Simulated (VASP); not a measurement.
# Cd3SnO (P3m1) in VASP: single point with PBE

Aim: the single point of Cd3SnO with PBE.

Everything below comes from runs of VASP 6.6.1. Logs are shortened: lines on timing, memory, paths and dates and some standing lists are left out, and cuts for length are marked.

### 1 The cell of the first run

Symmetry: P3m1, No. 156, trigonal system. Conventional cell: a = 6.366 Å, b = 6.366 Å, c = 5.432 Å, α = 90.00°, β = 90.00°, γ = 120.00°. Within 3.2 Å of Cd (site symmetry m) lie 1 O at 2.39 Å and 1 Sn at 2.87 Å and 2 Cd at 2.93 Å. Within 2.7 Å of Sn (site symmetry 3m) lie 1 O at 2.03 Å. Within 2.7 Å of O (site symmetry 3m) lie 1 Sn at 2.03 Å and 3 Cd at 2.39 Å.

The cell was generated, and may not be a known phase.

### 2 Single point, PBE

Input file INCAR:

```
SYSTEM = Cd3SnO
ALGO = Normal
EDIFF = 1E-6
ENCUT = 600
GGA = PE
GGA_COMPAT = .FALSE.
ISIF = 2
ISMEAR = 0
LASPH = .TRUE.
LCHARG = .FALSE.
LREAL = .FALSE.
LWAVE = .FALSE.
NBANDS = 36
NELM = 120
PREC = Accurate
SIGMA = 0.15
```

Input file KPOINTS:

```
k-points
0
G
  3 3 2
  0 0 0
```

Input file POSCAR:

```
Cd3SnO
1.0
    6.3659894651      0.0000000036      0.0000000000
   -3.1829947357      5.5131085952      0.0000000000
    0.0000000000      0.0000000000      5.4324112677
Cd Sn O
3 1 1
Direct
    0.8203316341      0.1796683659      0.4193144764
    0.8203316341      0.6406632683      0.4193144764
    0.3593367317      0.1796683659      0.4193144764
    0.0000000000      0.0000000000      0.8018611176
    0.0000000000      0.0000000000      0.1748384532
```

Potentials or basis: VASP PAW PBE potentials, release 64 (Cd, Sn_d, O).

Command:

```console
$ cat potpaw_PBE.64/Cd/POTCAR potpaw_PBE.64/Sn_d/POTCAR potpaw_PBE.64/O/POTCAR > POTCAR
$ mpirun -np 1 vasp_std > vasp.out
```

OUTCAR:

```text
SYSTEM = Cd3SnO
   EDIFF = 1E-6
   ENCUT = 600
   GGA = PE
   ISIF = 2
   ISMEAR = 0
   LASPH = .TRUE.
   LREAL = .FALSE.
   NELM = 120
   PREC = Accurate

 ion  position               nearest neighbor table
   1  0.820  0.180  0.419-   5 2.39   4 2.87   3 2.93   2 2.93   3 3.43   2 3.43
   2  0.820  0.641  0.419-   5 2.39   4 2.87   3 2.93   1 2.93   3 3.43   1 3.43
   3  0.359  0.180  0.419-   5 2.39   4 2.87   2 2.93   1 2.93   2 3.43   1 3.43
   4  0.000  0.000  0.802-   5 2.03   3 2.87   2 2.87   1 2.87
   5  0.000  0.000  0.175-   4 2.03   3 2.39   2 2.39   1 2.39

  LATTYP: Found a hexagonal cell.
 ALAT       =     6.3659894651
 C/A-ratio  =     0.8533490823

  Lattice vectors:

 A1 = (   6.3659894651,   0.0000000036,   0.0000000000)
 A2 = (  -3.1829947357,   5.5131085952,   0.0000000000)
 A3 = (   0.0000000000,   0.0000000000,   5.4324112677)

Analysis of symmetry for initial positions (statically):
=====================================================================
 Subroutine PRICEL returns:
 Original cell was already a primitive cell.

 Routine SETGRP: Setting up the symmetry group for a
 hexagonal supercell.

 Subroutine GETGRP returns: Found  6 space group operations
 (whereof  6 operations were pure point group operations)
 out of a pool of 24 trial point group operations.

The static configuration has the point symmetry C_3v.

Analysis of symmetry for dynamics (positions and initial velocities):
=====================================================================
 Subroutine PRICEL returns:
 Original cell was already a primitive cell.

 Routine SETGRP: Setting up the symmetry group for a
 hexagonal supercell.

 Subroutine GETGRP returns: Found  6 space group operations
 (whereof  6 operations were pure point group operations)
 out of a pool of 24 trial point group operations.

The dynamic configuration has the point symmetry C_3v.

 Subroutine INISYM returns: Found  6 space group operations
 (whereof  6 operations are pure point group operations),
 and found     1 'primitive' translations

----------------------------------------------------------------------------------------

                                     Primitive cell

  volume of cell :     190.6580

  direct lattice vectors                    reciprocal lattice vectors
     6.365989465  0.000000004  0.000000000     0.157084771  0.090692935  0.000000000
    -3.182994736  5.513108595  0.000000000    -0.000000000  0.181385870  0.000000000
     0.000000000  0.000000000  5.432411268     0.000000000  0.000000000  0.184080319

  length of vectors
     6.365989465  6.365989465  5.432411268     0.181385870  0.181385870  0.184080319

  position of ions in fractional coordinates (direct lattice)
     0.820331634  0.179668366  0.419314476
     0.820331634  0.640663268  0.419314476
     0.359336732  0.179668366  0.419314476
     0.000000000  0.000000000  0.801861118
     0.000000000  0.000000000  0.174838453

  ion indices of the primitive-cell ions
   primitive index   ion index
                 1           1
                 2           2
                 3           3
                 4           4
                 5           5

----------------------------------------------------------------------------------------

 KPOINTS: k-points

Automatic generation of k-mesh.
 Grid dimensions read from file:
 generate k-points for:    3    3    2

 Generating k-lattice:

  Cartesian coordinates                     Fractional coordinates (reciprocal lattice)
     0.052361590  0.030230978  0.000000000     0.333333333  0.000000000  0.000000000
    -0.000000000  0.060461957  0.000000000     0.000000000  0.333333333  0.000000000
     0.000000000  0.000000000  0.092040160     0.000000000  0.000000000  0.500000000

  Length of vectors
     0.060461957  0.060461957  0.092040160

  Shift w.r.t. Gamma in fractional coordinates (k-lattice)
     0.000000000  0.000000000  0.000000000

 Subroutine IBZKPT returns following result:
 ===========================================

 Found      6 irreducible k-points:

 Following reciprocal coordinates:
            Coordinates               Weight
  0.000000  0.000000  0.000000      1.000000
  0.333333 -0.000000  0.000000      6.000000
  0.333333  0.333333  0.000000      2.000000
  0.000000  0.000000  0.500000      1.000000
  0.333333 -0.000000  0.500000      6.000000
  0.333333  0.333333  0.500000      2.000000
   k-points           NKPTS =      6   k-points in BZ     NKDIM =      6   number of bands    NBANDS=     36
   number of dos      NEDOS =    301   number of ions     NIONS =      5
   total plane-waves  NPLWV = 139968
   dimension x,y,z NGX =    54 NGY =   54 NGZ =   48
   dimension x,y,z NGXF=   108 NGYF=  108 NGZF=   96
   ions per type =               3   1   1
   NGX,Y,Z   is equivalent  to a cutoff of  14.10, 14.10, 14.69 a.u.
   NGXF,Y,Z  is equivalent  to a cutoff of  28.20, 28.20, 29.38 a.u.
 SYSTEM =  Cd3SnO
   PREC   = accura    normal or accurate (medium, high low for compatibility)
   ISTART =      0    job   : 0-new  1-cont  2-samecut
   ICHARG =      2    charge: 1-file 2-atom 10-const
   ISPIN  =      1    spin polarized calculation?
   LNONCOLLINEAR =      F non collinear calculations
   LSORBIT =      F    spin-orbit coupling
   LASPH  =      T    aspherical Exc in radial PAW
   ENCUT  =  600.0 eV  44.10 Ry    6.64 a.u.  12.71 12.71 10.85*2*pi/ulx,y,z
   NELM   =    120;   NELMIN=  2; NELMDL= -5     # of ELM steps
   EDIFF  = 0.1E-05   stopping-criterion for ELM
   LREAL  =      F    real-space projection
   EDIFFG = 0.1E-04   stopping-criterion for IOM
   NSW    =      0    number of steps for IOM
   IBRION =     -1    ionic relax: 0-MD 1-quasi-New 2-CG
   NFREE  =      0    steps in history (QN), initial steepest desc. (CG)
   ISIF   =      2    stress and relaxation
   ISYM   =      2    0-nonsym 1-usesym 2-fastsym
   POTIM  = 0.5000    time-step for ionic-motion
   TEBEG  =    0.0;   TEEND  =   0.0 temperature during run
   PSTRESS=    0.0 pullay stress
   NELECT =      56.0000    total number of electrons
   NUPDOWN=      -1.0000    fix difference up-down
   EMIN   =  10.00;   EMAX   =-10.00  energy-range for DOS
   EFERMI =   0.00;   METHOD = LEGACY
   ISMEAR =     0;   SIGMA  =   0.15  broadening in eV -4-tet -1-fermi 0-gaus
   EFERMI_NEDOS =   21; number of points for ismear=-14 and -15
   IALGO  =     38    algorithm
   IMIX   =      4    mixing-type and parameters
     AMIX     =   0.40;   BMIX     =  1.00
     AMIX_MAG =   1.60;   BMIX_MAG =  1.00
  volume/ion in A,a.u.               =      38.13       257.32
  Fermi-wavevector in a.u.,A,eV,Ry     =   1.088226  2.056449 16.112510  1.184236
  Thomas-Fermi vector in A             =   2.224403
   LORBIT       =      0    0 simple, 1 ext, 2 COOP (PROOUT), +10 PAW based schemes
   GGA     = PE    functional components
   LHFCALC =     F    Hartree Fock is set to
   AEXX    =    0.0000 exact exchange contribution
   IVDW    =     0    specifies the selected vdW correction
   LEPSILON=     F    determine dielectric tensor
   LRPA    =     F    only Hartree local field effects (RPA)
 non-spin polarized calculation
 Gauss-broadening in eV      SIGMA  =   0.15
  energy-cutoff  :      600.00
  volume of cell :      190.66
 maximum number of plane-waves:      6375
 NGX is ok and might be reduce to    54

 number of electron      56.0000008 magnetization

 Free energy of the ion-electron system (eV)
  ---------------------------------------------------
  ext. energy  EPLUGINS =         0.00000000
  ---------------------------------------------------
  free energy    TOTEN  =       -11.34429061 eV

  energy without entropy =      -11.32402823  energy(sigma->0) =      -11.33415942

 E-fermi :   0.2526     XC(G=0):  -7.2233

 val. band max:        0.1809723637   @ k =   0.0000   0.0000   0.0000
 cond. band min:       0.3944854846   @ k =   0.3333  -0.0000   0.5000
 fundamental gap:      0.2135131210
 Fermi energy:         0.2525800204

 k-point     1 :       0.0000    0.0000    0.0000
  band No.  band energies     occupation
      1     -21.3324      2.00000
      2     -21.1090      2.00000
      3     -21.1090      2.00000
      4     -21.0588      2.00000
      5     -21.0588      2.00000
      6     -17.6467      2.00000
[... 28 lines left out ...]
     35       4.2391      0.00000
     36       6.3923      0.00000

 k-point     2 :       0.3333   -0.0000    0.0000
  band No.  band energies     occupation
      1     -21.3323      2.00000
      2     -21.1090      2.00000
      3     -21.1090      2.00000
      4     -21.0588      2.00000
      5     -21.0588      2.00000
      6     -17.6452      2.00000
[... 28 lines left out ...]
     35       4.9178      0.00000
     36       5.9241      0.00000

 k-point     3 :       0.3333    0.3333    0.0000
  band No.  band energies     occupation
      1     -21.3323      2.00000
      2     -21.1090      2.00000
      3     -21.1090      2.00000
      4     -21.0588      2.00000
      5     -21.0588      2.00000
      6     -17.6445      2.00000
[... 28 lines left out ...]
     35       4.6463      0.00000
     36       5.6014      0.00000

 k-point     4 :       0.0000    0.0000    0.5000
  band No.  band energies     occupation
      1     -21.3108      2.00000
      2     -21.1090      2.00000
      3     -21.1090      2.00000
      4     -21.0592      2.00000
      5     -21.0592      2.00000
      6     -17.6840      2.00000
[... 28 lines left out ...]
     35       5.2512      0.00000
     36       5.2513      0.00000

 k-point     5 :       0.3333   -0.0000    0.5000
  band No.  band energies     occupation
      1     -21.3108      2.00000
      2     -21.1090      2.00000
      3     -21.1089      2.00000
      4     -21.0592      2.00000
      5     -21.0592      2.00000
      6     -17.6826      2.00000
[... 28 lines left out ...]
     35       5.2984      0.00000
     36       6.2877      0.00000

 k-point     6 :       0.3333    0.3333    0.5000
  band No.  band energies     occupation
      1     -21.3108      2.00000
      2     -21.1089      2.00000
      3     -21.1089      2.00000
      4     -21.0592      2.00000
      5     -21.0592      2.00000
      6     -17.6818      2.00000
[... 28 lines left out ...]
     35       5.5662      0.00000
     36       5.6992      0.00000

------------------------ aborting loop because EDIFF is reached ----------------------------------------

  FORCE on cell =-STRESS in cart. coord.  units (eV):
  Direction    XX          YY          ZZ          XY          YZ          ZX
  --------------------------------------------------------------------------------------
  -------------------------------------------------------------------------------------
  Total        0.2165966      0.2165966      0.0547557     -0.0000000     -0.0000000      0.0000000
  in kB        1.8201500      1.8201500      0.4601343     -0.0000000     -0.0000000      0.0000000
  external PRESSURE =       1.3668114 kB  Pullay stress =       0.0000000 kB

 VOLUME and BASIS-vectors are now :
 -----------------------------------------------------------------------------
  energy-cutoff  :      600.00
  volume of cell :      190.66
      direct lattice vectors                 reciprocal lattice vectors
     6.365989465  0.000000004  0.000000000     0.157084771  0.090692935  0.000000000
    -3.182994736  5.513108595  0.000000000    -0.000000000  0.181385870  0.000000000
     0.000000000  0.000000000  5.432411268     0.000000000  0.000000000  0.184080319

 POSITION                                       TOTAL-FORCE (eV/Angst)
 -----------------------------------------------------------------------------------
      4.65034      0.99053      2.27789        -0.010433      0.006024      0.011293
      3.18299      3.53205      2.27789         0.000000     -0.012047      0.011293
      1.71565      0.99053      2.27789         0.010433      0.006024      0.011293
      0.00000      0.00000      4.35604         0.000000      0.000000     -0.025785
      0.00000      0.00000      0.94979        -0.000000      0.000000     -0.008094
 -----------------------------------------------------------------------------------
    total drift:                                0.000000     -0.000000      0.001362

  FREE ENERGIE OF THE ION-ELECTRON SYSTEM (eV)
  ---------------------------------------------------
  free  energy   TOTEN  =       -11.3442906112 eV

  energy  without entropy=      -11.3240282288  energy(sigma->0) =      -11.33415942
```

Wall time 68 s (1 thread of Intel Xeon (Emerald Rapids), shared host); peak memory 0.39 GiB.

What came out:

* Free energy: -11.3443 eV
* Pressure: 0.1 GPa
* Largest force: 0.026 eV/Å
* Band gap on the k mesh: zero (bands 28 and 29 overlap by 0.76 eV)

Forces in eV/Å, atoms in the order of the input:
```
Cd  -0.010  0.006  0.011
Cd   0.000 -0.012  0.011
Cd   0.010  0.006  0.011
Sn   0.000  0.000 -0.026
O    0.000  0.000 -0.008
```

Stress tensor (GPa, compression positive):
```
0.18 0.00 0.00
0.00 0.18 0.00
0.00 0.00 0.05
```

Levels at points of the mesh, in eV from the Fermi level:
```tsv
k point	band 24	band 25	band 26	band 27	band 28	band 29	band 30	band 31	band 32	band 33
(0.00, 0.00, 0.00)	-3.84	-3.84	-2.97	-0.07	-0.07	0.93	0.93	2.24	3.27	3.96
(0.00, 0.00, 0.50)	-3.53	-3.53	-2.60	-0.77	-0.77	0.74	1.07	1.07	2.30	3.71
```

Caveat: the k points lie up to 0.58 Å⁻¹ apart, too coarse for converged energies and pressures of a metal; semilocal functionals underestimate gaps, and a narrow one can read as zero; spin-orbit coupling is left out, which moves the levels of the heavy elements.

The gap in the log of VASP goes by the Fermi energy; the results here count the filled bands.